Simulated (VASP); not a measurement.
# AlP (F-43m) in VASP: single point with LDA

Aim: the single point of AlP with LDA.

Everything below comes from runs of VASP 6.6.1. Logs are shortened: lines on timing, memory, paths and dates and some standing lists are left out, and cuts for length are marked.

### 1 The cell of the first run

The structure is cubic, space group F-43m (No. 216). Conventional cell: a = 5.451 Å, b = 5.451 Å, c = 5.451 Å, α = 90.00°, β = 90.00°, γ = 90.00°. P (site symmetry -43m) has 4 Al at 2.36 Å within 3.1 Å. Al (site symmetry -43m) has 4 P at 2.36 Å within 3.1 Å.

### 2 Single point, LDA

File POSCAR:

```
AlP
1.0
    0.0000000000      2.7255000000      2.7255000000
    2.7255000000      0.0000000000      2.7255000000
    2.7255000000      2.7255000000      0.0000000000
P Al
1 1
Direct
    0.7500000000      0.7500000000      0.7500000000
    0.0000000000      0.0000000000      0.0000000000
```

File INCAR.step1:

```
SYSTEM = AlP
PREC = Accurate
ENCUT = 400
EDIFF = 1E-6
ISMEAR = -1
SIGMA = 0.05
LREAL = .False.
LASPH = .True.
NELM = 120
ALGO = Normal
ISIF = 2
LWAVE = .False.
LCHARG = .True.
GGA = CA
NBANDS = 11
GGA_COMPAT = .False.
NEDOS = 2001
LORBIT = 11
```

File KPOINTS.step1:

```
regular mesh
0
Gamma
  8 8 8
  0 0 0
```

File INCAR.step2:

```
SYSTEM = AlP
PREC = Accurate
ENCUT = 400
EDIFF = 1E-6
ISMEAR = -5
SIGMA = 0.05
LREAL = .False.
LASPH = .True.
NELM = 120
ALGO = Normal
ISIF = 2
LWAVE = .False.
LCHARG = .False.
GGA = CA
LORBIT = 10
NBANDS = 11
NEDOS = 1001
ICHARG = 11
GGA_COMPAT = .False.
```

File KPOINTS.step2:

```
regular mesh
0
Gamma
  12 12 12
  0 0 0
```

Potentials or basis: VASP PAW LDA potentials, release 64 (P, Al).

Run with:

```bash
cat potpaw_LDA.64/P/POTCAR potpaw_LDA.64/Al/POTCAR > POTCAR
cp INCAR.step1 INCAR
cp KPOINTS.step1 KPOINTS
mpirun -np 1 vasp_std > vasp.out
cp INCAR.step2 INCAR
cp KPOINTS.step2 KPOINTS
mpirun -np 1 vasp_std > vasp.out
```

OUTCAR:

```text
SYSTEM = AlP
   PREC = Accurate
   ENCUT = 400
   EDIFF = 1E-6
   ISMEAR = -5
   LREAL = .False.
   LASPH = .True.
   NELM = 120
   ISIF = 2
   GGA = CA
   LORBIT = 10
   ICHARG = 11

 ion  position               nearest neighbor table
   1  0.750  0.750  0.750-   2 2.36   2 2.36   2 2.36   2 2.36
   2  0.000  0.000  0.000-   1 2.36   1 2.36   1 2.36   1 2.36

  LATTYP: Found a face centered cubic cell.
 ALAT       =     5.4510000000

  Lattice vectors:

 A1 = (   0.0000000000,   2.7255000000,   2.7255000000)
 A2 = (   2.7255000000,   0.0000000000,   2.7255000000)
 A3 = (   2.7255000000,   2.7255000000,   0.0000000000)

Analysis of symmetry for initial positions (statically):
=====================================================================
 Subroutine PRICEL returns:
 Original cell was already a primitive cell.

 Routine SETGRP: Setting up the symmetry group for a
 face centered cubic supercell.

 Subroutine GETGRP returns: Found 24 space group operations
 (whereof 24 operations were pure point group operations)
 out of a pool of 48 trial point group operations.

The static configuration has the point symmetry T_d .

Analysis of symmetry for dynamics (positions and initial velocities):
=====================================================================
 Subroutine PRICEL returns:
 Original cell was already a primitive cell.

 Routine SETGRP: Setting up the symmetry group for a
 face centered cubic supercell.

 Subroutine GETGRP returns: Found 24 space group operations
 (whereof 24 operations were pure point group operations)
 out of a pool of 48 trial point group operations.

The dynamic configuration has the point symmetry T_d .

 Subroutine INISYM returns: Found 24 space group operations
 (whereof 24 operations are pure point group operations),
 and found     1 'primitive' translations

----------------------------------------------------------------------------------------

                                     Primitive cell

  volume of cell :      40.4919

  direct lattice vectors                    reciprocal lattice vectors
     0.000000000  2.725500000  2.725500000    -0.183452578  0.183452578  0.183452578
     2.725500000  0.000000000  2.725500000     0.183452578 -0.183452578  0.183452578
     2.725500000  2.725500000  0.000000000     0.183452578  0.183452578 -0.183452578

  length of vectors
     3.854439064  3.854439064  3.854439064     0.317749185  0.317749185  0.317749185

  position of ions in fractional coordinates (direct lattice)
     0.750000000  0.750000000  0.750000000
[... 96 lines left out ...]
   EFERMI_NEDOS =   21; number of points for ismear=-14 and -15
   IALGO  =     38    algorithm
   IMIX   =      4    mixing-type and parameters
     AMIX     =   0.40;   BMIX     =  1.00
     AMIX_MAG =   1.60;   BMIX_MAG =  1.00
  volume/ion in A,a.u.               =      20.25       136.63
  Fermi-wavevector in a.u.,A,eV,Ry     =   0.953488  1.801831 12.369596  0.909140
  Thomas-Fermi vector in A             =   2.082148
   LORBIT       =     10    0 simple, 1 ext, 2 COOP (PROOUT), +10 PAW based schemes
   GGA     = CA    functional components
   LHFCALC =     F    Hartree Fock is set to
   AEXX    =    0.0000 exact exchange contribution
   IVDW    =     0    specifies the selected vdW correction
   LEPSILON=     F    determine dielectric tensor
   LRPA    =     F    only Hartree local field effects (RPA)
 non-spin polarized calculation
 Fermi weights with tetrahedron method with Bloechl corrections
  energy-cutoff  :      400.00
  volume of cell :       40.49
 maximum number of plane-waves:       754
 NGX is ok and might be reduce to    28

 number of electron       8.0000000 magnetization

 Free energy of the ion-electron system (eV)
  ---------------------------------------------------
  ext. energy  EPLUGINS =         0.00000000
  ---------------------------------------------------
  free energy    TOTEN  =       -11.41235284 eV

  energy without entropy =      -11.41235284  energy(sigma->0) =      -11.41235284

 E-fermi :   4.5080     XC(G=0):  -9.4679

 val. band max:        4.4961879695   @ k =   0.0000   0.0000   0.0000
 cond. band min:       5.9282465451   @ k =   0.5000   0.5000   0.0000
 fundamental gap:      1.4320585756
 Fermi energy:         4.5079862582

 k-point     1 :       0.0000    0.0000    0.0000
  band No.  band energies     occupation
      1      -7.0376      2.00000
      2       4.4962      2.00000
      3       4.4962      2.00000
      4       4.4962      2.00000
      5       7.6570      0.00000
      6       8.9755      0.00000
      7       8.9755      0.00000
      8       8.9755      0.00000
      9      13.3153      0.00000
     10      13.3153      0.00000
     11      14.5135      0.00000
[... 309 lines left out ...]
 k-point    24 :      -0.4167    0.1667    0.0000
  band No.  band energies     occupation
      1      -5.1522      2.00000
      2      -0.8369      2.00000
      3       2.2687      2.00000
      4       3.4309      2.00000
      5       7.8448      0.00000
      6       9.4346      0.00000
      7      10.1576      0.00000
      8      12.7052      0.00000
      9      14.3804      0.00000
     10      14.4747      0.00000
     11      16.5292      0.00000

 [... further k-points ...]

------------------------ aborting loop because EDIFF is reached ----------------------------------------

  FORCE on cell =-STRESS in cart. coord.  units (eV):
  Direction    XX          YY          ZZ          XY          YZ          ZX
  --------------------------------------------------------------------------------------
  -------------------------------------------------------------------------------------
  Total       -0.2032488     -0.2032488     -0.2032488      0.0000000      0.0000000      0.0000000
  in kB       -8.0421101     -8.0421101     -8.0421101      0.0000000      0.0000000      0.0000000
  external PRESSURE =      -8.0421101 kB  Pullay stress =       0.0000000 kB

 VOLUME and BASIS-vectors are now :
 -----------------------------------------------------------------------------
  energy-cutoff  :      400.00
  volume of cell :       40.49
      direct lattice vectors                 reciprocal lattice vectors
     0.000000000  2.725500000  2.725500000    -0.183452578  0.183452578  0.183452578
     2.725500000  0.000000000  2.725500000     0.183452578 -0.183452578  0.183452578
     2.725500000  2.725500000  0.000000000     0.183452578  0.183452578 -0.183452578

 POSITION                                       TOTAL-FORCE (eV/Angst)
 -----------------------------------------------------------------------------------
      4.08825      4.08825      4.08825         0.000000     -0.000000     -0.000000
      0.00000      0.00000      0.00000        -0.000000      0.000000      0.000000
 -----------------------------------------------------------------------------------
    total drift:                                0.000000      0.000000     -0.000000

  FREE ENERGIE OF THE ION-ELECTRON SYSTEM (eV)
  ---------------------------------------------------
  free  energy   TOTEN  =       -11.4123528388 eV

  energy  without entropy=      -11.4123528388  energy(sigma->0) =      -11.41235284

 total charge

# of ion       s       p       d       tot
------------------------------------------
    1        1.015   1.596   0.000   2.611
    2        0.404   0.395   0.000   0.799
--------------------------------------------------
tot          1.419   1.991   0.000   3.410
```

OSZICAR.step1:

```text
N       E                     dE             d eps       ncg     rms          rms(c)
DAV:   1     0.764250650788E+01    0.76425E+01   -0.28294E+03   654   0.453E+02
DAV:   2    -0.111300985525E+02   -0.18773E+02   -0.18281E+02   794   0.824E+01
DAV:   3    -0.118392923897E+02   -0.70919E+00   -0.70836E+00   816   0.155E+01
DAV:   4    -0.118442902701E+02   -0.49979E-02   -0.49975E-02   786   0.160E+00
DAV:   5    -0.118443503426E+02   -0.60072E-04   -0.60072E-04   799   0.161E-01    0.465E+00
DAV:   6    -0.114808733976E+02    0.36348E+00   -0.69652E-01   721   0.305E+00    0.290E+00
DAV:   7    -0.114164909462E+02    0.64382E-01   -0.22292E-01   777   0.185E+00    0.144E+00
DAV:   8    -0.114113924942E+02    0.50985E-02   -0.17212E-02   740   0.605E-01    0.188E-01
DAV:   9    -0.114112206885E+02    0.17181E-03   -0.12132E-03   731   0.174E-01    0.585E-02
DAV:  10    -0.114112334676E+02   -0.12779E-04   -0.41351E-05   781   0.332E-02    0.206E-02
DAV:  11    -0.114112365659E+02   -0.30982E-05   -0.64332E-06   734   0.136E-02    0.140E-02
DAV:  12    -0.114112362838E+02    0.28207E-06   -0.12191E-06   448   0.468E-03
   1 F= -.11411236E+02 E0= -.11411236E+02  d E =-.136284E-07
```

Wall time 45 s (1 thread of Intel Xeon 8259CL, shared host); peak memory 0.14 GiB.

Results:

* Valence electrons inside the program's atomic spheres: P 2.61; Al 0.80
